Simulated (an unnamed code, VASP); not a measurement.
Y: VASP beside the unnamed code

```
Y
1.0
     3.65648    0.00000    0.00000
    -1.82824    3.16660    0.00000
     0.00000    0.00000    5.67401
Y
2
Direct
  0.33333 0.66667 0.25000
  0.66667 0.33333 0.75000
```

Alike in both runs: functional PBE; k mesh 15 × 15 × 8; occupations gaussian, width 0.1 eV; no spin polarisation.

The unnamed code relaxed the structure, and its values are those at the end. VASP's run is a single point on that final structure, the one shown.

|  | VASP | unnamed code |
| --- | --- | --- |
| version | VASP 6.6.1 | unnamed code |
| potentials or method | VASP PAW PBE potentials, release 64 (Y_sv) | scalar-relativistic, plane waves, PAW |
| plane-wave cutoff (eV) | 520 | 420 |
| valence electrons in the cell | 22 | 22 |

```csv
,VASP,unnamed code,unnamed code less VASP
gap on the k mesh at the Fermi level (eV),none,none,-
pressure (GPa),-0.1,0.0,+0.10
```

A gap of «none» marks a metal or a gap that the smearing closes. The functional is the same, so the differences come from potentials, cutoffs and numerics.

How long it took:

|  | VASP | unnamed code |
| --- | --- | --- |
| wall time | not given | 3.9 s |
| run on | 1 core | 4 threads |
| processor | AMD EPYC 7R43 (Zen 3) | Intel Xeon Platinum 8488C (Sapphire Rapids) |
| launch command | `mpirun -np 1 vasp_std > vasp.out` | `dft run input.yaml --threads 4 --pin off --max-ram 12288MiB --backend cpu --events-out ev --progress --plain --runs-dir out` |

Each run was timed once on a host shared with other jobs, which can slow it. The unnamed code's time covers its whole relaxation, of 4 steps. The unnamed code was a development build.
